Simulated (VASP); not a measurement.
Set up this calculation in VASP 6.6.1, as the native input.

```yaml
Task: relaxation of cell and atoms
Functional: PBE
Potentials_or_basis: VASP PAW PBE potentials, release 64 (Pb_d, Se)
Cutoff: 500 eV
k_mesh: 6 × 6 × 6
Occupations: methfessel-paxton, width 0.01 eV
Spin: no spin polarisation
Target_pressure: 6 GPa
Dipole_correction: no
Further_INCAR_settings: ALGO = Normal; EDIFF = 1e-07; IBRION = 2; EDIFFG = -0.01; NSW = 80; ISIF = 3
```

The structure of PbSe lies in POSCAR:

```
PbSe
1.0
    0.0000000000      3.0606500000      3.0606500000
    3.0606500000      0.0000000000      3.0606500000
    3.0606500000      3.0606500000      0.0000000000
Pb Se
1 1
Direct
    0.0000000000      0.0000000000      0.0000000000
    0.5000000000      0.5000000000      0.5000000000
```

These files were run (other wordings do the same):

INCAR

```
PREC = Accurate
ENCUT = 500
EDIFF = 1E-7
ISMEAR = 1
SIGMA = 0.01
LREAL = F
LASPH = T
NELM = 120
ALGO = Normal
ISIF = 3
LWAVE = F
LCHARG = F
GGA = PE
IBRION = 2
NSW = 80
EDIFFG = -0.01
PSTRESS = 60.0
GGA_COMPAT = F
NELMIN = 4
```

KPOINTS

```
Automatic mesh
0
Gamma
  6 6 6
```

Potentials or basis: VASP PAW PBE potentials, release 64 (Pb_d, Se).

The run is started by

```sh
$ cat potpaw_PBE.64/Pb_d/POTCAR potpaw_PBE.64/Se/POTCAR > POTCAR
$ mpirun -np 1 vasp_std > vasp.out
```

Results of the run:

| Quantity | Value |
| --- | --- |
| Relaxed volume | 27.08 Å³/atom |
| Relaxed cell | a = 4.247 Å, b = 4.247 Å, c = 4.247 Å, α = 60.00°, β = 60.00°, γ = 60.00° |
| Space group after relaxing (to 0.1 Å) | Fm-3m (No. 225) |
| Energy change on relaxing (the run minimises the enthalpy) | +40.9 meV/atom |
| Ionic steps | 3 |
| Pressure after relaxing | 6.0 GPa |
| Band gap on the k mesh | 0.09 eV |

Caveat: the cell is relaxed towards a set pressure, so the run minimises the enthalpy, not the energy; spin-orbit coupling is left out, which moves the levels of the heavy elements.

Wall time 30 s on 1 thread of Intel Xeon 8481C, on a shared host, peak memory 0.19 GiB.
